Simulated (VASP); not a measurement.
# Si4B (R-3m) in VASP: single point with PBE

Aim: the single point of Si4B with PBE.

All numbers are computed with VASP 6.6.1; they aren't measurements. Logs are shortened: lines on timing, memory, paths and dates and some standing lists are left out, and cuts for length are marked.

## 1. The cell of the first run

Symmetry: R-3m, No. 166, trigonal system. The conventional cell has a = 4.849 Å, b = 4.849 Å, c = 12.357 Å, α = 90.00°, β = 90.00°, γ = 120.00°. Within 3.2 Å of Si (site symmetry 2/m) lie 6 Si at 2.42 to 2.49 Å and 2 B at 2.42 Å. Si (site symmetry -3m) has 6 Si at 2.49 Å within 3.3 Å. B (site symmetry -3m) has 6 Si at 2.42 Å within 3.2 Å.

The cell was generated, and may not be a known phase.

## 2. Single point, PBE

The input, INCAR:

```
  ALGO = Normal
  EDIFF = 1E-6
  ENCUT = 500
  GGA = PE
  GGA_COMPAT = False
  ISIF = 2
  ISMEAR = 0
  LASPH = True
  LCHARG = False
  LREAL = False
  LWAVE = False
  NBANDS = 18
  NELM = 120
  PREC = Accurate
  SIGMA = 0.2
```

The input, KPOINTS:

```
k-points
0
Gamma
  5 5 5
```

The input, POSCAR:

```
Si4B
1.0
    2.4246271127      1.3998591176      4.1191250937
   -2.4246271127      1.3998591176      4.1191250937
    0.0000000000     -2.7997182309      4.1191250951
Si B
4 1
Direct
    0.0000000000      0.0000000000      0.5000000000
    0.5000000000      0.0000000000      0.0000000000
    0.0000000000      0.5000000000      0.0000000000
    0.0000000000      0.0000000000      0.0000000000
    0.5000000000      0.5000000000      0.5000000000
```

Potentials or basis: VASP PAW PBE potentials, release 64 (Si, B).

Started as:

```
$ cat potpaw_PBE.64/Si/POTCAR potpaw_PBE.64/B/POTCAR > POTCAR
$ mpirun -np 1 vasp_std > vasp.out
```

OUTCAR:

```text
EDIFF = 1E-6
   ENCUT = 500
   GGA = PE
   ISIF = 2
   ISMEAR = 0
   LASPH = True
   LREAL = False
   NELM = 120
   PREC = Accurate

 ion  position               nearest neighbor table
   1  0.000  0.000  0.500-   2 2.42   3 2.42   3 2.42   2 2.42   5 2.42   5 2.42   4 2.49   4 2.49

   2  0.500  0.000  0.000-   1 2.42   5 2.42   5 2.42   1 2.42   3 2.42   3 2.42   4 2.49   4 2.49

   3  0.000  0.500  0.000-   1 2.42   5 2.42   1 2.42   5 2.42   2 2.42   2 2.42   4 2.49   4 2.49

   4  0.000  0.000  0.000-   1 2.49   1 2.49   3 2.49   2 2.49   3 2.49   2 2.49
   5  0.500  0.500  0.500-   2 2.42   3 2.42   2 2.42   3 2.42   1 2.42   1 2.42

  LATTYP: Found a trigonal (rhomboedric) cell.
 ALAT       =     4.9805234386
 COS(alpha) =     0.5260091767

  Lattice vectors:

 A1 = (   2.4246271127,   1.3998591176,   4.1191250937)
 A2 = (  -2.4246271127,   1.3998591176,   4.1191250937)
 A3 = (   0.0000000000,  -2.7997182309,   4.1191250951)

Analysis of symmetry for initial positions (statically):
=====================================================================
 Subroutine PRICEL returns:
 Original cell was already a primitive cell.

 Routine SETGRP: Setting up the symmetry group for a
 trigonal (rhombohedral) supercell.

 Subroutine GETGRP returns: Found 12 space group operations
 (whereof 12 operations were pure point group operations)
 out of a pool of 12 trial point group operations.

The static configuration has the point symmetry D_3d.

Analysis of symmetry for dynamics (positions and initial velocities):
=====================================================================
 Subroutine PRICEL returns:
 Original cell was already a primitive cell.

 Routine SETGRP: Setting up the symmetry group for a
 trigonal (rhombohedral) supercell.

 Subroutine GETGRP returns: Found 12 space group operations
 (whereof 12 operations were pure point group operations)
 out of a pool of 12 trial point group operations.

The dynamic configuration has the point symmetry D_3d.

 Subroutine INISYM returns: Found 12 space group operations
 (whereof 12 operations are pure point group operations),
 and found     1 'primitive' translations

----------------------------------------------------------------------------------------

                                     Primitive cell

  volume of cell :      83.8852

  direct lattice vectors                    reciprocal lattice vectors
     2.424627113  1.399859118  4.119125094     0.206217277  0.119059600  0.080923333
    -2.424627113  1.399859118  4.119125094    -0.206217277  0.119059600  0.080923333
     0.000000000 -2.799718231  4.119125095     0.000000000 -0.238119200  0.080923333

  length of vectors
     4.980523439  4.980523439  4.980523439     0.251494214  0.251494214  0.251494214

  position of ions in fractional coordinates (direct lattice)
     0.000000000  0.000000000  0.500000000
     0.500000000  0.000000000  0.000000000
     0.000000000  0.500000000  0.000000000
     0.000000000  0.000000000  0.000000000
     0.500000000  0.500000000  0.500000000

  ion indices of the primitive-cell ions
   primitive index   ion index
                 1           1
                 2           2
                 3           3
                 4           4
                 5           5

----------------------------------------------------------------------------------------

 KPOINTS: k-points

Automatic generation of k-mesh.
 Grid dimensions read from file:
 generate k-points for:    5    5    5

 Generating k-lattice:

  Cartesian coordinates                     Fractional coordinates (reciprocal lattice)
     0.041243455  0.023811920  0.016184667     0.200000000  0.000000000  0.000000000
    -0.041243455  0.023811920  0.016184667     0.000000000  0.200000000  0.000000000
     0.000000000 -0.047623840  0.016184667     0.000000000  0.000000000  0.200000000

  Length of vectors
     0.050298843  0.050298843  0.050298843

  Shift w.r.t. Gamma in fractional coordinates (k-lattice)
     0.000000000  0.000000000  0.000000000

 Subroutine IBZKPT returns following result:
 ===========================================

 Found     19 irreducible k-points:

 Following reciprocal coordinates:
            Coordinates               Weight
  0.000000  0.000000  0.000000      1.000000
  0.200000 -0.000000 -0.000000      6.000000
  0.400000  0.000000  0.000000      6.000000
  0.200000  0.200000 -0.000000      6.000000
  0.400000  0.200000  0.000000     12.000000
 -0.400000  0.200000  0.000000     12.000000
[... 11 lines left out ...]
  0.400000  0.400000  0.400000      2.000000
 -0.400000  0.400000  0.400000      6.000000
   k-points           NKPTS =     19   k-points in BZ     NKDIM =     19   number of bands    NBANDS=     18
   number of dos      NEDOS =    301   number of ions     NIONS =      5
   total plane-waves  NPLWV =  46656
   dimension x,y,z NGX =    36 NGY =   36 NGZ =   36
   dimension x,y,z NGXF=    72 NGYF=   72 NGZF=   72
   ions per type =               4   1
   NGX,Y,Z   is equivalent  to a cutoff of  12.02, 12.02, 12.02 a.u.
   NGXF,Y,Z  is equivalent  to a cutoff of  24.03, 24.03, 24.03 a.u.
 SYSTEM =  unknown system
   PREC   = accura    normal or accurate (medium, high low for compatibility)
   ISTART =      0    job   : 0-new  1-cont  2-samecut
   ICHARG =      2    charge: 1-file 2-atom 10-const
   ISPIN  =      1    spin polarized calculation?
   LNONCOLLINEAR =      F non collinear calculations
   LSORBIT =      F    spin-orbit coupling
   LASPH  =      T    aspherical Exc in radial PAW
   ENCUT  =  500.0 eV  36.75 Ry    6.06 a.u.   9.08  9.08  9.08*2*pi/ulx,y,z
   NELM   =    120;   NELMIN=  2; NELMDL= -5     # of ELM steps
   EDIFF  = 0.1E-05   stopping-criterion for ELM
   LREAL  =      F    real-space projection
   EDIFFG = 0.1E-04   stopping-criterion for IOM
   NSW    =      0    number of steps for IOM
   IBRION =     -1    ionic relax: 0-MD 1-quasi-New 2-CG
   NFREE  =      0    steps in history (QN), initial steepest desc. (CG)
   ISIF   =      2    stress and relaxation
   ISYM   =      2    0-nonsym 1-usesym 2-fastsym
   POTIM  = 0.5000    time-step for ionic-motion
   TEBEG  =    0.0;   TEEND  =   0.0 temperature during run
   PSTRESS=    0.0 pullay stress
   NELECT =      19.0000    total number of electrons
   NUPDOWN=      -1.0000    fix difference up-down
   EMIN   =  10.00;   EMAX   =-10.00  energy-range for DOS
   EFERMI =   0.00;   METHOD = LEGACY
   ISMEAR =     0;   SIGMA  =   0.20  broadening in eV -4-tet -1-fermi 0-gaus
   EFERMI_NEDOS =   21; number of points for ismear=-14 and -15
   IALGO  =     38    algorithm
   IMIX   =      4    mixing-type and parameters
     AMIX     =   0.40;   BMIX     =  1.00
     AMIX_MAG =   1.60;   BMIX_MAG =  1.00
  volume/ion in A,a.u.               =      16.78       113.22
  Fermi-wavevector in a.u.,A,eV,Ry     =   0.997924  1.885803 13.549397  0.995853
  Thomas-Fermi vector in A             =   2.130113
   LORBIT       =      0    0 simple, 1 ext, 2 COOP (PROOUT), +10 PAW based schemes
   GGA     = PE    functional components
   LHFCALC =     F    Hartree Fock is set to
   AEXX    =    0.0000 exact exchange contribution
   IVDW    =     0    specifies the selected vdW correction
   LEPSILON=     F    determine dielectric tensor
   LRPA    =     F    only Hartree local field effects (RPA)
 non-spin polarized calculation
 Gauss-broadening in eV      SIGMA  =   0.20
  energy-cutoff  :      500.00
  volume of cell :       83.89
 maximum number of plane-waves:      2146
   NGX = 19   NGY = 19   NGZ = 19

 number of electron      19.0000000 magnetization

 Free energy of the ion-electron system (eV)
  ---------------------------------------------------
  ext. energy  EPLUGINS =         0.00000000
  ---------------------------------------------------
  free energy    TOTEN  =       -23.50777876 eV

  energy without entropy =      -23.46227351  energy(sigma->0) =      -23.48502614

 E-fermi :   6.4690     XC(G=0):  -9.8307

 val. band max:        6.4053015656   @ k =  -0.4000   0.2000   0.0000
 cond. band min:       6.5425248115   @ k =  -0.4000   0.4000   0.4000
 fundamental gap:      0.1372232459
 Fermi energy:         6.4690055926

 k-point     1 :       0.0000    0.0000    0.0000
  band No.  band energies     occupation
      1      -7.2362      2.00000
      2      -0.9123      2.00000
      3       0.6578      2.00000
      4       1.1975      2.00000
      5       1.1975      2.00000
      6       1.9227      2.00000
[... 10 lines left out ...]
     17      13.2676      0.00000
     18      15.5519      0.00000

 k-point     2 :       0.2000   -0.0000   -0.0000
  band No.  band energies     occupation
      1      -6.9291      2.00000
      2      -2.0962      2.00000
      3      -0.3582      2.00000
      4       0.3863      2.00000
      5       0.9376      2.00000
      6       2.6848      2.00000
[... 10 lines left out ...]
     17      11.7739      0.00000
     18      13.1727      0.00000

 k-point     3 :       0.4000    0.0000    0.0000
  band No.  band energies     occupation
      1      -6.1108      2.00000
      2      -3.9526      2.00000
      3      -0.8208      2.00000
      4      -0.1627      2.00000
      5       0.7050      2.00000
      6       2.5925      2.00000
[... 10 lines left out ...]
     17      12.9617      0.00000
     18      13.6019      0.00000

 k-point     4 :       0.2000    0.2000   -0.0000
  band No.  band energies     occupation
      1      -6.8548      2.00000
      2      -2.1158      2.00000
      3      -0.7102      2.00000
      4       0.0411      2.00000
      5       1.2351      2.00000
      6       2.2282      2.00000
[... 270 lines left out ...]
      4      -0.6634      2.00000
      5       0.2434      2.00000
      6       3.0131      2.00000
[... 10 lines left out ...]
     17      12.5770      0.00000
     18      13.2633      0.00000

 k-point    18 :       0.4000    0.4000    0.4000
  band No.  band energies     occupation
      1      -6.5839      2.00000
      2      -3.1681      2.00000
      3       0.6661      2.00000
      4       1.0837      2.00000
      5       1.0837      2.00000
      6       1.3870      2.00000
[... 10 lines left out ...]
     17      12.9057      0.00000
     18      13.4176      0.00000

 k-point    19 :      -0.4000    0.4000    0.4000
  band No.  band energies     occupation
      1      -6.2017      2.00000
      2      -3.5783      2.00000
      3      -0.9944      2.00000
      4       0.0442      2.00000
      5       0.3009      2.00000
      6       2.7112      2.00000
[... 10 lines left out ...]
     17      12.2425      0.00000
     18      13.3967      0.00000

------------------------ aborting loop because EDIFF is reached ----------------------------------------

  FORCE on cell =-STRESS in cart. coord.  units (eV):
  Direction    XX          YY          ZZ          XY          YZ          ZX
  --------------------------------------------------------------------------------------
  -------------------------------------------------------------------------------------
  Total        0.3220683      0.3220683     -0.0680299      0.0000000     -0.0000000      0.0000000
  in kB        6.1513869      6.1513869     -1.2993469      0.0000000     -0.0000000      0.0000000
  external PRESSURE =       3.6678090 kB  Pullay stress =       0.0000000 kB

 VOLUME and BASIS-vectors are now :
 -----------------------------------------------------------------------------
  energy-cutoff  :      500.00
  volume of cell :       83.89
      direct lattice vectors                 reciprocal lattice vectors
     2.424627113  1.399859118  4.119125094     0.206217277  0.119059600  0.080923333
    -2.424627113  1.399859118  4.119125094    -0.206217277  0.119059600  0.080923333
     0.000000000 -2.799718231  4.119125095     0.000000000 -0.238119200  0.080923333

 POSITION                                       TOTAL-FORCE (eV/Angst)
 -----------------------------------------------------------------------------------
      0.00000     -1.39986      2.05956        -0.000000     -0.000000      0.000000
      1.21231      0.69993      2.05956        -0.000000      0.000000     -0.000000
     -1.21231      0.69993      2.05956         0.000000     -0.000000      0.000000
      0.00000      0.00000      0.00000        -0.000000     -0.000000      0.000000
      0.00000      0.00000      6.17869        -0.000000     -0.000000     -0.000000
 -----------------------------------------------------------------------------------
    total drift:                                0.000000      0.000000      0.000000

  FREE ENERGIE OF THE ION-ELECTRON SYSTEM (eV)
  ---------------------------------------------------
  free  energy   TOTEN  =       -23.5077787642 eV

  energy  without entropy=      -23.4622735149  energy(sigma->0) =      -23.48502614
```

It took 22 s on 1 thread of Intel Xeon 8481C, shared host; peak memory 0.2 GiB.

Results:

```
Free energy            : -23.5078 eV
Pressure               : 0.4 GPa
Band gap on the k mesh : zero (an odd number of electrons rules out a gap without spin polarisation)
```

Caveat: an odd number of electrons without spin polarisation forces a metal; a magnetic or distorted state may lie lower.

The gap in the log of VASP goes by the Fermi energy; the results here count the filled bands.